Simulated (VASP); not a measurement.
A run of VASP 6.6.1 is set up as follows.

INCAR

```
SYSTEM = HfS2
ALGO = Normal ; DIPOL = 0.5 0.5 0.500
EDIFF = 1E-6 ; ENCUT = 400
GGA = PE ; GGA_COMPAT = .FALSE.
IDIPOL = 3 ; ISIF = 2
ISMEAR = 0 ; IVDW = 12
LASPH = .TRUE. ; LCHARG = .FALSE.
LDIPOL = .TRUE. ; LREAL = .FALSE.
LWAVE = .FALSE. ; NBANDS = 18
NELM = 120 ; NELMDL = -8
PREC = Accurate ; SIGMA = 0.02
```

Contents of KPOINTS:

```
k-points
0
G
  9 9 1
  0 0 0
```

The input POSCAR:

```
HfS2
1.0
    3.6910000000      0.0000000000      0.0000000000
   -1.8455000000      3.1964997654      0.0000000000
    0.0000000000      0.0000000000     32.0000000000
Hf S
1 2
Direct
    0.0000000000      0.0000000000      0.5000000000
    0.3333333333      0.6666666667      0.5419375000
    0.6666666667      0.3333333333      0.4580625000
```

Potentials or basis: VASP PAW PBE potentials, release 64 (Hf_pv, S).

Command:

```console
$ cat potpaw_PBE.64/Hf_pv/POTCAR potpaw_PBE.64/S/POTCAR > POTCAR
$ mpirun -np 1 vasp_std > vasp.out
```

Estimate the dispersion energy per atom.

-0.224 eV.

Predict the band gap on the k mesh.

1.70 eV, indirect (least direct gap 2.11 eV).

Forces on the atoms (eV/Å):
```
Hf   0.000  0.000  0.000
S    0.000  0.000  0.872
S    0.000  0.000 -0.872
```

Caveat: spin-orbit coupling is left out, which moves the levels of the heavy elements.

The PBE+D3(BJ) single point behind this (3 atoms in its input) needed 79 s of wall time on one MPI rank of Intel Xeon 6975P-C. The host was shared with other jobs.
